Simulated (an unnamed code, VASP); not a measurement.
CaO in VASP and in the unnamed code

The input POSCAR:

```
CaO
1.0
    3.0187566816      0.0000000000      0.0000000000
    0.0000000000      3.0187566816      0.0000000000
    0.0000000000      0.0000000000      3.0187566816
Ca O
1 1
Direct
    0.0000000000      0.0000000000      0.0000000000
    0.5000000000      0.5000000000      0.5000000000
```

File INCAR.step1:

```
SYSTEM = CaO
PREC     = Accurate       ! precision mode
ENCUT    = 520            ! plane-wave cutoff, eV
ISMEAR   = 0              ! smearing method
SIGMA    = 0.01           ! smearing width, eV
LREAL    = .FALSE.        ! projectors in reciprocal space
LASPH    = .TRUE.         ! aspherical terms in the spheres
NELM     = 60             ! most SCF steps
NBANDS   = 15             ! bands
GGA      = PE             ! functional
ALGO     = Normal         ! electronic algorithm
EDIFF    = 1E-4           ! SCF threshold, eV
LWAVE    = .TRUE.         ! write WAVECAR
LCHARG   = .FALSE.        ! write CHGCAR
```

INCAR.step2

```
SYSTEM = CaO
PREC     = Accurate       ! precision mode
ENCUT    = 520            ! plane-wave cutoff, eV
EDIFF    = 1E-7           ! SCF threshold, eV
ISMEAR   = 0              ! smearing method
SIGMA    = 0.01           ! smearing width, eV
LREAL    = .FALSE.        ! projectors in reciprocal space
LASPH    = .TRUE.         ! aspherical terms in the spheres
NELM     = 60             ! most SCF steps
ALGO     = Normal         ! electronic algorithm
ISIF     = 2              ! what is computed and relaxed
LWAVE    = .FALSE.        ! write WAVECAR
LCHARG   = .FALSE.        ! write CHGCAR
METAGGA  = R2SCAN         ! meta-GGA
LMIXTAU  = .TRUE.       
NBANDS   = 15             ! bands
ISTART   = 1
```

File KPOINTS:

```
regular mesh
0
G
  8 8 8
  0 0 0
```

Input for the unnamed code:

```yaml
crystal:
  lattice:
    - [3.0187566816, 0.0, 0.0]
    - [0.0, 3.0187566816, 0.0]
    - [0.0, 0.0, 3.0187566816]
  atoms:
    - { symbol: Ca, position: [0.0, 0.0, 0.0] }
    - { symbol: O, position: [0.5, 0.5, 0.5] }
kpoints:
  mp_grid: { grid: [8, 8, 8] }
  band_path:
    path: [[0.0, 0.0, 0.0], [0.0, 0.5, 0.0], [0.5, 0.5, 0.0], [0.5, 0.5, 0.5]]
    npoints: 1
hamiltonian:
  xc: r2scan
scf:
  occupations: { method: fixed }
  n_extra_bands: 4
output:
  forces: true
  stress: true
  eigenvalues: true
```

Change from the starting cell: hydrostatic strain +4.0%.

Alike in both runs: task single point; functional r2SCAN; k mesh 8 × 8 × 8; no spin polarisation.

|  | VASP | unnamed code |
| --- | --- | --- |
| version | VASP 6.6.1 | unnamed code |
| potentials or method | VASP PAW PBE potentials, release 64 (Ca_sv, O) | plane waves, PAW |
| plane-wave cutoff (eV) | 520 | 500 |
| occupations | gaussian, width 0.01 eV | fixed |
| valence electrons in the cell | 16 | 16 |

|  | VASP | unnamed code | unnamed code less VASP |
| --- | --- | --- | --- |
| gap on the k mesh at the Fermi level (eV) | 3.28 | 3.28 | -0.005 |
| pressure (GPa) | -10.5 | -11.1 | -0.63 |

VASP's potentials were made for PBE, not for r2SCAN.
